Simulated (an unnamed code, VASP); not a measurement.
Cr in VASP and in the unnamed code

```xyz
2
Lattice="2.4993 0.0000 0.0000 -1.2497 2.1645 0.0000 0.0000 0.0000 4.4583" Properties=species:S:1:pos:R:3 pbc="T T T"
Cr    0.0000    1.4430    1.1146
Cr    1.2497    0.7215    3.3437
```

Alike in both runs: task single point; functional LDA; k mesh 17 × 17 × 8; occupations fermi-dirac, width 0.1 eV; no spin polarisation.

```csv
,VASP,unnamed code
version,VASP 6.6.1,unnamed code
potentials or method,"VASP PAW LDA potentials, release 64 (Cr_pv), cutoff 520 eV","plane waves (420 eV) with PAW, scalar-relativistic"
valence electrons in the cell,24,28
```

```tsv
	VASP	unnamed code	unnamed code less VASP
pressure (GPa)	-17.9	-17.9	+0.02
traceless stress, the component that is largest in VASP (GPa)	1.21	1.21	+0.004
```

LDA's correlation is that of Perdew and Zunger in VASP and of Perdew and Wang (1992) in the unnamed code. VASP's potentials hold 24 valence electrons a cell and the unnamed code's 28, so a difference there can come from the potentials and not from the codes.
